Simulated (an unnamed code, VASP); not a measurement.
## Cu3Mo in VASP and in the unnamed code

```
Cu Mo
1.0
     3.75818    0.00000    0.00000
     0.00000    3.75818    0.00000
     0.00000    0.00000    3.75818
Cu Mo
3 1
Direct
  0.00000 0.50000 0.50000
  0.50000 0.00000 0.50000
  0.50000 0.50000 0.00000
  0.00000 0.00000 0.00000
```

Change from the starting cell: species swapped into the Nb3Si type (Pm-3m, No. 221).

Alike in both runs: task relaxation of cell and atoms; functional PBE; k mesh 12 × 12 × 12; occupations gaussian, width 0.1 eV; collinear spin.

```csv
,VASP,unnamed code
version,VASP 6.6.1,unnamed code
potentials or method,"VASP PAW PBE potentials, release 64 (Cu, Mo_sv)","scalar-relativistic, plane waves, PAW"
plane-wave cutoff (eV),600,420
valence electrons in the cell,47,71
```

The unnamed code gave:

- gap on the k mesh at the Fermi level, each at its own relaxed structure (eV): none
- net moment per atom (μB): 0.41
- size of the moment on the site where the two differ most (μB): 0.90
- relaxed volume (Å³/atom): 13.33
- relaxed length of the cell vector where the two differ most in proportion (Å): 3.764

What did VASP give for the same quantities?

gap on the k mesh at the Fermi level, each at its own relaxed structure (eV): none; net moment per atom (μB): 0.41; size of the moment on the site where the two differ most (μB): 1.04; relaxed volume (Å³/atom): 13.37; relaxed length of the cell vector where the two differ most in proportion (Å): 3.768.

Site moments also hang on the region over which each program counts them. A gap of «none» marks a metal or a gap that the smearing closes. VASP's potentials hold 47 valence electrons a cell and the unnamed code's 71, so a difference there can come from the potentials and not from the codes.

Run times:

- unnamed code: 199 s of wall time on 1 thread of an Arm Neoverse N1, started by `dft run input.yaml --threads 1 --pin off --max-ram 2560MiB --backend cpu --events-out ev --progress --plain --runs-dir out`.

Each run was timed once on a host shared with other jobs, which can slow it. The unnamed code's time covers its whole relaxation, of 4 steps. The unnamed code was a development build.
